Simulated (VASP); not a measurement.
Here is a VASP 6.6.1 calculation.

The input INCAR:

```
  PREC = Accurate
  ENCUT = 600
  EDIFF = 1E-7
  ISMEAR = 0
  SIGMA = 0.2
  LREAL = F
  LASPH = T
  NELM = 120
  ALGO = Normal
  ISIF = 3
  LWAVE = F
  LCHARG = F
  GGA = PE
  IBRION = 2
  NSW = 36
  EDIFFG = -0.08
  GGA_COMPAT = F
  NELMIN = 4
```

KPOINTS

```
Automatic mesh
0
Gamma
  6 6 8
```

File POSCAR:

```
TaF
1.0
    3.3102827600      0.0000000000      0.0000000000
    0.0000000000      3.3102827600      0.0000000000
    0.0000000000      0.0000000000      2.4776695500
Ta F
1 1
Direct
    0.5000000000      0.5000000000      0.1027487400
    0.0000000000      0.0000000000      0.4260646700
```

Potentials or basis: VASP PAW PBE potentials, release 64 (Ta_pv, F).

Command:

```bash
$ cat potpaw_PBE.64/Ta_pv/POTCAR potpaw_PBE.64/F/POTCAR > POTCAR
$ mpirun -np 1 vasp_std > vasp.out
```

Problem. Estimate the space group after relaxing (to 0.1 Å).

Solution. P4/mmm (No. 123).

Problem. What does it give for the band gap on the k mesh?

Solution. Zero (bands 9 and 10 overlap by 2.31 eV).

Step by step:
```csv
step,energy change (eV),largest force (eV/Å),pressure (GPa),volume (Å³)
1,0.0000,1.4226,6.64,27.15
2,-0.3698,1.3927,-4.64,29.34
3,-0.4971,1.1500,-11.19,31.29
4,-0.7056,0.7625,-3.41,29.52
5,-0.7115,0.6759,-1.60,29.22
6,-0.8292,0.7628,0.31,28.52
7,-1.0114,0.6058,8.85,26.33
8,-1.0507,0.2828,4.72,26.95
9,-1.0516,0.2251,4.08,27.06
10,-1.0954,0.1609,0.64,27.69
11,-1.1042,0.1105,-1.62,28.18
12,-1.1043,0.1130,-1.51,28.15
13,-1.1065,0.0912,-0.29,27.92
14,-1.1067,0.0832,0.18,27.84
15,-1.1071,0.0658,0.16,27.84
```

Caveat: spin-orbit coupling is left out, which moves the levels of the heavy elements; the relaxation stopped at a loose force limit of 0.08 eV/Å, so its end isn't a converged minimum.

The PBE cell relaxation behind this (2 atoms in its input) took 3.3 min of wall time on one MPI rank of Intel Xeon 8481C. The host was shared with other jobs.
